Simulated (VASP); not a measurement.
A run of VASP 6.6.1 is set up as follows.

The input INCAR:

```
PREC     = Accurate       # precision mode
ENCUT    = 600            # plane-wave cutoff, eV
EDIFF    = 1E-6           # SCF threshold, eV
ISMEAR   = 0              # smearing method
SIGMA    = 0.02           # smearing width, eV
LREAL    = False          # projectors in reciprocal space
LASPH    = True           # aspherical terms in the spheres
NELM     = 60             # most SCF steps
ALGO     = Normal         # electronic algorithm
ISIF     = 3              # what is computed and relaxed
LWAVE    = False          # write WAVECAR
LCHARG   = False          # write CHGCAR
GGA      = PS             # functional
IBRION   = 2              # ionic algorithm
NSW      = 100            # ionic steps
EDIFFG   = -0.005         # ionic threshold
```

File KPOINTS:

```
regular mesh
0
Gamma
  6 6 6
```

POSCAR

```
Al3GaAs4
1.0
    5.6629223060      0.0000000000      0.0000000000
    0.0000000000      5.6629223060      0.0000000000
    0.0000000000      0.0000000000      5.6629223060
Al Ga As
3 1 4
Direct
    0.5000000000      0.5000000000      0.0000000000
    0.5000000000      0.0000000000      0.5000000000
    0.0000000000      0.5000000000      0.5000000000
    0.0000000000      0.0000000000      0.0000000000
    0.7498268942      0.7498268942      0.2501731058
    0.7498268942      0.2501731058      0.7498268942
    0.2501731058      0.7498268942      0.7498268942
    0.2501731058      0.2501731058      0.2501731058
```

Potentials or basis: VASP PAW PBE potentials, release 64 (Al, Ga_d, As).

Command:

```sh
$ cat potpaw_PBE.64/Al/POTCAR potpaw_PBE.64/Ga_d/POTCAR potpaw_PBE.64/As/POTCAR > POTCAR
$ mpirun -np 1 vasp_std > vasp.out
```

Question: Predict the relaxed volume.

Answer: 22.88 Å³/atom.

Question: Predict the space group after relaxing (to 0.1 Å).

Answer: P-43m (No. 215).

Question: What does it give for the relaxed cell?

Answer: a = 5.678 Å, b = 5.678 Å, c = 5.678 Å, α = 90.00°, β = 90.00°, γ = 90.00°.

The path:
| step | energy change (eV) | largest force (eV/Å) | pressure (GPa) | volume (Å³) |
| --- | --- | --- | --- | --- |
| 1 | 0.0000 | 0.0083 | 0.58 | 181.60 |
| 2 | -0.0020 | 0.0012 | -0.29 | 183.79 |
| 3 | -0.0026 | 0.0037 | -0.02 | 183.05 |

Caveat: the PAW data sets were made with another functional, which shifts forces and pressure a little.

Cost: a run of the PBEsol cell relaxation behind this (8 atoms in its input) took 3 min of wall time on one MPI rank of Intel Xeon Platinum 8124M (Skylake/Cascade Lake). The host was shared with other jobs.
